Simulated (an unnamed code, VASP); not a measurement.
# AlN in VASP and in the unnamed code

```
Al N
1.0
     3.11100    0.00000    0.00000
    -1.55550    2.69421    0.00000
     0.00000    0.00000    4.97800
Al N
2 2
Direct
  0.33333 0.66667 0.00000
  0.66667 0.33333 0.50000
  0.38638 0.69319 0.37585
  0.71971 0.35986 0.87585
```

Change from the starting cell: all N atoms moved -0.150 Å, as atom 3 towards its neighbour atom 2 (Al) at 1.885 Å.

Alike in both runs: task single point; functional r2SCAN; k mesh 12 × 12 × 6; occupations gaussian, width 0.05 eV; no spin polarisation.

|  | VASP | unnamed code |
| --- | --- | --- |
| version | VASP 6.6.1 | unnamed code |
| potentials or method | VASP PAW PBE potentials, release 64 (Al, N) | scalar-relativistic, plane waves, PAW |
| plane-wave cutoff (eV) | 520 | 500 |
| valence electrons in the cell | 16 | 16 |

```tsv
	VASP	unnamed code	unnamed code less VASP
gap on the k mesh at the Fermi level (eV)	4.72	4.68	-0.040
least direct gap on the mesh (eV)	4.72	4.68	-0.040
pressure (GPa)	1.8	2.2	+0.32
traceless stress, the component that is largest in VASP (GPa)	5.32	5.22	-0.100
rms of the force components (eV/Å)	1.280	1.264	-0.0158
```

VASP's potentials were made for PBE, not for r2SCAN. Atom by atom the forces differ by 0.016 eV/Å (rms over components).

Time and hardware:

|  | VASP | unnamed code |
| --- | --- | --- |
| wall time | not given | 8.3 s |
| run on | 1 core | 1 thread |
| processor | AMD EPYC 7R13 | AMD EPYC 9R45 (Zen 5) |
| launch command | `mpirun -np 1 vasp_std > vasp.out` | `dft run input.yaml --threads 1 --pin off --max-ram 2560MiB --backend cpu --events-out ev --progress --plain --runs-dir out` |

Each time is that of a single run on a host shared with other jobs, which can slow it. A run may also have computed things that aren't shown. The unnamed code was a development build.
